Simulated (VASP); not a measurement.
# Pt (Fm-3m) in VASP: a series of runs

Runs on Pt. Level: r2SCAN. Tasks: single point, relaxation of cell and atoms.

All numbers are computed with VASP 6.6.1; they aren't measurements. Logs are shortened: lines on timing, memory, paths and dates and some standing lists are left out, and cuts for length are marked.

## (1) The cell of the first run

Symmetry: Fm-3m, No. 225, cubic system. Conventional cell: a = 3.901 Å, b = 3.901 Å, c = 3.901 Å, α = 90.00°, β = 90.00°, γ = 90.00°. Pt (site symmetry m-3m) has 12 Pt at 2.76 Å within 3.6 Å.

## (2) Single point, r2SCAN (equal strain along all axes, cell held: -1.0 %)

The input, POSCAR:

```
Pt
1.0
    1.9504092774      1.9504092774      0.0000000000
   -1.9504092774      1.9504092774      0.0000000000
    0.0000000000      0.0000000000      3.9008185548
Pt
2
Direct
    0.0000000000      0.0000000000      0.0000000000
    0.5000000000      0.5000000000      0.5000000000
```

The input, INCAR.step1:

```
ALGO = Normal
EDIFF = 1E-4
ENCUT = 520
GGA = PE
ISMEAR = 0
LASPH = True
LCHARG = False
LREAL = False
LWAVE = True
NBANDS = 17
NELM = 100
PREC = Accurate
SIGMA = 0.1
```

The input, INCAR.step2:

```
ALGO = Normal
EDIFF = 1E-6
ENCUT = 520
ISIF = 2
ISMEAR = 0
ISTART = 1
LASPH = True
LCHARG = False
LMIXTAU = True
LREAL = False
LWAVE = False
METAGGA = R2SCAN
NBANDS = 17
NELM = 100
PREC = Accurate
SIGMA = 0.1
```

The input, KPOINTS:

```
k-points
0
Gamma
  18 18 14
```

Potentials or basis: VASP PAW PBE potentials, release 64 (Pt).

Command:

```bash
$ cat potpaw_PBE.64/Pt/POTCAR > POTCAR
$ cp INCAR.step1 INCAR
$ mpirun -np 1 vasp_std > vasp.out
$ cp INCAR.step2 INCAR
$ mpirun -np 1 vasp_std > vasp.out
```

OUTCAR:

```text
EDIFF = 1E-6
   ENCUT = 520
   ISIF = 2
   ISMEAR = 0
   ISTART = 1
   LASPH = True
   LREAL = False
   METAGGA = R2SCAN
   NELM = 100
   PREC = Accurate

 ion  position               nearest neighbor table
   1  0.000  0.000  0.000-   2 2.76   2 2.76   2 2.76   2 2.76   2 2.76   2 2.76   2 2.76   2 2.76

   2  0.500  0.500  0.500-   1 2.76   1 2.76   1 2.76   1 2.76   1 2.76   1 2.76   1 2.76   1 2.76

  LATTYP: Found a simple tetragonal cell.
 ALAT       =     2.7582952523
 C/A-ratio  =     1.4142135624

  Lattice vectors:

 A1 = (   1.9504092774,   1.9504092774,   0.0000000000)
 A2 = (  -1.9504092774,   1.9504092774,   0.0000000000)
 A3 = (   0.0000000000,   0.0000000000,   3.9008185548)

Analysis of symmetry for initial positions (statically):
=====================================================================
 Subroutine PRICEL returns following result:

  LATTYP: Found a face centered cubic cell.
 ALAT       =     3.9008185548

  Lattice vectors:

 A1 = (   0.0000000000,  -1.9504092774,  -1.9504092774)
 A2 = (   1.9504092774,   0.0000000000,  -1.9504092774)
 A3 = (   1.9504092774,  -1.9504092774,  -0.0000000000)

   2 primitive cells build up your supercell.

 Routine SETGRP: Setting up the symmetry group for a
 simple tetragonal supercell.

 Subroutine GETGRP returns: Found 16 space group operations
 (whereof 16 operations were pure point group operations)
 out of a pool of 16 trial point group operations.

The static configuration has the point symmetry D_4h.

Analysis of symmetry for dynamics (positions and initial velocities):
=====================================================================
 Subroutine PRICEL returns following result:

  LATTYP: Found a face centered cubic cell.
 ALAT       =     3.9008185548

  Lattice vectors:

 A1 = (   0.0000000000,  -1.9504092774,  -1.9504092774)
 A2 = (   1.9504092774,   0.0000000000,  -1.9504092774)
 A3 = (   1.9504092774,  -1.9504092774,  -0.0000000000)

   2 primitive cells build up your supercell.

 Routine SETGRP: Setting up the symmetry group for a
 simple tetragonal supercell.

 Subroutine GETGRP returns: Found 16 space group operations
 (whereof 16 operations were pure point group operations)
 out of a pool of 16 trial point group operations.
[... 92 lines left out ...]
   ICHARG =      0    charge: 1-file 2-atom 10-const
   ISPIN  =      1    spin polarized calculation?
   LNONCOLLINEAR =      F non collinear calculations
   LSORBIT =      F    spin-orbit coupling
   LASPH  =      T    aspherical Exc in radial PAW
   ENCUT  =  520.0 eV  38.22 Ry    6.18 a.u.   5.13  5.13  7.25*2*pi/ulx,y,z
   NELM   =    100;   NELMIN=  2; NELMDL=  0     # of ELM steps
   EDIFF  = 0.1E-05   stopping-criterion for ELM
   LREAL  =      F    real-space projection
   EDIFFG = 0.1E-04   stopping-criterion for IOM
   NSW    =      0    number of steps for IOM
   IBRION =     -1    ionic relax: 0-MD 1-quasi-New 2-CG
   NFREE  =      0    steps in history (QN), initial steepest desc. (CG)
   ISIF   =      2    stress and relaxation
   ISYM   =      2    0-nonsym 1-usesym 2-fastsym
   POTIM  = 0.5000    time-step for ionic-motion
   TEBEG  =    0.0;   TEEND  =   0.0 temperature during run
   PSTRESS=    0.0 pullay stress
   NELECT =      20.0000    total number of electrons
   NUPDOWN=      -1.0000    fix difference up-down
   EMIN   =  10.00;   EMAX   =-10.00  energy-range for DOS
   EFERMI =   0.00;   METHOD = LEGACY
   ISMEAR =     0;   SIGMA  =   0.10  broadening in eV -4-tet -1-fermi 0-gaus
   EFERMI_NEDOS =   21; number of points for ismear=-14 and -15
   IALGO  =     38    algorithm
   IMIX   =      4    mixing-type and parameters
     AMIX     =   0.40;   BMIX     =  1.00
     AMIX_MAG =   1.60;   BMIX_MAG =  1.00
  volume/ion in A,a.u.               =      14.84       100.14
  Fermi-wavevector in a.u.,A,eV,Ry     =   1.435288  2.712301 28.028707  2.060052
  Thomas-Fermi vector in A             =   2.554603
   LORBIT       =      0    0 simple, 1 ext, 2 COOP (PROOUT), +10 PAW based schemes
   METAGGA = R2SCAN    functional components
   LHFCALC =     F    Hartree Fock is set to
   AEXX    =    0.0000 exact exchange contribution
   IVDW    =     0    specifies the selected vdW correction
   LEPSILON=     F    determine dielectric tensor
   LRPA    =     F    only Hartree local field effects (RPA)
 non-spin polarized calculation
 Gauss-broadening in eV      SIGMA  =   0.10
  energy-cutoff  :      520.00
  volume of cell :       29.68
 maximum number of plane-waves:       830
 NGX is ok and might be reduce to    24

 number of electron      19.9999999 magnetization

 Free energy of the ion-electron system (eV)
  ---------------------------------------------------
  ext. energy  EPLUGINS =         0.00000000
  ---------------------------------------------------
  free energy    TOTEN  =      -102.98001928 eV

  energy without entropy =     -102.96199233  energy(sigma->0) =     -102.97100581

 E-fermi :  11.3263     XC(G=0): -14.7505

 val. band max:       11.3240584284   @ k =   0.3889   0.3889   0.2143
 cond. band min:      11.3295638717   @ k =   0.4444   0.1111   0.3571
 fundamental gap:      0.0055054433
 Fermi energy:        11.3263397430

 k-point     1 :       0.0000    0.0000    0.0000
  band No.  band energies     occupation
      1       0.6419      2.00000
      2       3.8405      2.00000
      3       4.2858      2.00000
      4       7.3081      2.00000
      5       7.3081      2.00000
      6       7.3083      2.00000
[... 457 lines left out ...]
      4       6.0930      2.00000
      5       6.9489      2.00000
      6       7.5097      2.00000
[... 9 lines left out ...]
     16      26.9812      0.00000
     17      28.8312      0.00000

 [... further k-points ...]

------------------------ aborting loop because EDIFF is reached ----------------------------------------

  FORCE on cell =-STRESS in cart. coord.  units (eV):
  Direction    XX          YY          ZZ          XY          YZ          ZX
  --------------------------------------------------------------------------------------
  -------------------------------------------------------------------------------------
  Total        1.7962092      1.7962092      1.8012317      0.0000000     -0.0000000      0.0000000
  in kB       96.9684019     96.9684019     97.2395418      0.0000000     -0.0000000      0.0000000
  external PRESSURE =      97.0587819 kB  Pullay stress =       0.0000000 kB

 VOLUME and BASIS-vectors are now :
 -----------------------------------------------------------------------------
  energy-cutoff  :      520.00
  volume of cell :       29.68
      direct lattice vectors                 reciprocal lattice vectors
     1.950409277  1.950409277  0.000000000     0.256356451  0.256356451  0.000000000
    -1.950409277  1.950409277  0.000000000    -0.256356451  0.256356451  0.000000000
     0.000000000  0.000000000  3.900818555     0.000000000  0.000000000  0.256356451

 POSITION                                       TOTAL-FORCE (eV/Angst)
 -----------------------------------------------------------------------------------
      0.00000      0.00000      0.00000         0.000000      0.000000     -0.000000
      0.00000      1.95041      1.95041        -0.000000     -0.000000      0.000000
 -----------------------------------------------------------------------------------
    total drift:                               -0.000000      0.000000     -0.000000

  FREE ENERGIE OF THE ION-ELECTRON SYSTEM (eV)
  ---------------------------------------------------
  free  energy   TOTEN  =      -102.9800192777 eV

  energy  without entropy=     -102.9619923341  energy(sigma->0) =     -102.97100581
```

OSZICAR.step1:

```text
N       E                     dE             d eps       ncg     rms          rms(c)
DAV:   1     0.104919684136E+03    0.10492E+03   -0.10315E+04 15272   0.112E+03
DAV:   2    -0.109648689157E+02   -0.11588E+03   -0.11019E+03 16224   0.249E+02
DAV:   3    -0.128767296815E+02   -0.19119E+01   -0.18843E+01 18477   0.318E+01
DAV:   4    -0.128866968118E+02   -0.99671E-02   -0.99658E-02 17673   0.243E+00
DAV:   5    -0.128867921114E+02   -0.95300E-04   -0.95299E-04 18520   0.242E-01    0.192E+01
DAV:   6    -0.122265184244E+02    0.66027E+00   -0.96245E-01 16117   0.883E+00    0.102E+01
DAV:   7    -0.121451208013E+02    0.81398E-01   -0.22535E-01 17848   0.424E+00    0.304E+00
DAV:   8    -0.121374861837E+02    0.76346E-02   -0.23643E-02 16586   0.126E+00    0.826E-01
DAV:   9    -0.121370596680E+02    0.42652E-03   -0.36507E-04 17278   0.161E-01    0.453E-02
DAV:  10    -0.121370696744E+02   -0.10006E-04   -0.70028E-06  8101   0.214E-02
   1 F= -.12137070E+02 E0= -.12127486E+02  d E =-.191668E-01
```

Run time: 5.2 min. Hardware: 1 thread of Intel Xeon Platinum 8488C (Sapphire Rapids), shared host; peak memory 0.3 GiB.

What came out:

```yaml
Free_energy: -102.9800 eV
Pressure: 9.7 GPa
Band_gap_on_the_k_mesh: zero (bands 10 and 11 overlap by 1.80 eV)
```

Caveat: the cell differs from its parent crystal (equal strain along all axes, cell held: -1.0 %); the cell stands under pressure; the PAW data sets were made with another functional, which shifts forces and pressure a little; spin-orbit coupling is left out, which moves the levels of the heavy elements.

## (3) Relaxation of cell and atoms, r2SCAN, target pressure 5 GPa, at which the enthalpy is minimised

The input, POSCAR:

```
Pt
1.0
    0.0000000000      1.9584174659      1.9584174659
    1.9584174659      0.0000000000      1.9584174659
    1.9584174659      1.9584174659      0.0000000000
Pt
1
Direct
    0.0000000000      0.0000000000      0.0000000000
```

The input, INCAR.step1:

```
  PREC = Accurate
  ENCUT = 600
  ISMEAR = 0
  SIGMA = 0.1
  LREAL = F
  LASPH = T
  NELM = 100
  GGA = PE
  ALGO = Normal
  EDIFF = 1E-4
  LWAVE = T
  LCHARG = F
```

The input, INCAR.step2:

```
  PREC = Accurate
  ENCUT = 600
  EDIFF = 1E-7
  ISMEAR = 0
  SIGMA = 0.1
  LREAL = F
  LASPH = T
  NELM = 100
  ALGO = Normal
  ISIF = 3
  LWAVE = F
  LCHARG = F
  METAGGA = R2SCAN
  LMIXTAU = T
  IBRION = 2
  NSW = 70
  EDIFFG = -0.008
  PSTRESS = 50.0
  ISTART = 1
```

The input, KPOINTS:

```
Automatic mesh
0
Gamma
  18 18 18
```

Potentials or basis: VASP PAW PBE potentials, release 64 (Pt).

Command:

```bash
$ cat potpaw_PBE.64/Pt/POTCAR > POTCAR
$ cp INCAR.step1 INCAR
$ mpirun -np 1 vasp_std > vasp.out
$ cp INCAR.step2 INCAR
$ mpirun -np 1 vasp_std > vasp.out
```

Wall time 2.9 min (1 thread of Intel Xeon Platinum 8259CL at 2.50GHz (Skylake/Cascade Lake), shared host); peak memory 0.18 GiB.

The run converged. Its results:

```
Free energy                                                : -51.4968 eV
Relaxed volume                                             : 15.07 Å³/atom
Relaxed cell                                               : a = 2.772 Å, b = 2.772 Å, c = 2.772 Å, α = 60.00°, β = 60.00°, γ = 60.00°
Space group after relaxing (to 0.1 Å)                      : Fm-3m (No. 225)
Energy change on relaxing (the run minimises the enthalpy) : -1.6 meV/atom
Ionic steps                                                : 3
Pressure after relaxing                                    : 5.0 GPa
Band gap on the k mesh                                     : zero (bands 5 and 6 overlap by 2.38 eV)
```

Step by step:
```csv
step,energy change (eV),largest force (eV/Å),pressure (GPa),volume (Å³)
1,0.0000,0.0000,5.93,15.02
2,-0.0048,0.0000,2.20,15.21
3,-0.0016,0.0000,5.02,15.07
```

Final structure:
```yaml
crystal:
  lattice:
    - [0.00000, 1.96040, 1.96040]
    - [1.96040, 0.00000, 1.96040]
    - [1.96040, 1.96040, 0.00000]
  atoms:
    - { symbol: Pt, position: [0.00000, 0.00000, 0.00000] }
```

Levels at points of the mesh, in eV from the Fermi level:
| k point | band 2 | band 3 | band 4 | band 5 | band 6 | band 7 | band 8 | band 9 |
| --- | --- | --- | --- | --- | --- | --- | --- | --- |
| (0.00, 0.00, 0.00) | -3.93 | -3.93 | -3.93 | -1.76 | -1.76 | 15.48 | 20.65 | 20.65 |
| (0.50, 0.00, 0.00) | -4.02 | -4.02 | -0.31 | 0.02 | 0.02 | 6.16 | 15.12 | 19.97 |
| (0.50, 0.50, 0.00) | -6.88 | -0.06 | 0.52 | 0.52 | 1.94 | 9.35 | 12.03 | 12.03 |

Caveat: the cell is relaxed towards a set pressure, so the run minimises the enthalpy, not the energy; the PAW data sets were made with another functional, which shifts forces and pressure a little; spin-orbit coupling is left out, which moves the levels of the heavy elements. Zero-point motion and thermal expansion aren't in these numbers.
